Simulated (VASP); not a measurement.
Runs of VASP 6.6.1 on MoSeS. The structure is that of space group P3m1 (No. 156), or close to it. The cells are those of the table. 

```tsv
level	cell	smearing	gap on the mesh (eV)	largest force (eV/Å)
PBE	a = 3.251, b = 3.251, c = 26.464 Å, angles 90.0, 90.0, 120.0°, 3 atoms	gaussian 0.02 eV	1.56	0.04
PBE	a = 3.253, b = 3.253, c = 26.413 Å, angles 90.0, 90.0, 120.0°, 3 atoms	gaussian 0.05 eV	1.49	0.27
PBE	a = 3.217, b = 3.217, c = 26.486 Å, angles 90.0, 90.0, 120.0°, 3 atoms	gaussian 0.02 eV	(a)	0.15
PBE+D3(BJ)	a = 3.251, b = 3.251, c = 26.464 Å, angles 90.0, 90.0, 120.0°, 3 atoms	gaussian 0.02 eV	1.56	0.11
PBE	a = 3.251, b = 3.251, c = 12.232 Å, angles 90.0, 90.0, 120.0°, 3 atoms	gaussian 0.02 eV	1.56	0.04
```

Alike in all rows: task single point; potentials or basis VASP PAW PBE potentials, release 64 (Mo_sv, Se, S); no spin polarisation; k mesh 12 × 12 × 1; cutoff (eV) 400.

Task: Fill in the values left out.

Result: (a) 1.67.

A k mesh can miss the band edges, and the runs leave out spin-orbit coupling on Mo, Se.

Wall-clock times with 3 atoms in the input: PBE+D3(BJ) single point, 75 s; PBE single point (4 runs), 29 to 84 s each. They ran on one MPI rank of Intel Xeon Platinum 8488C (Sapphire Rapids). The times give a sense of scale, and aren't a controlled comparison. The hosts were shared with other jobs, which can slow a run.
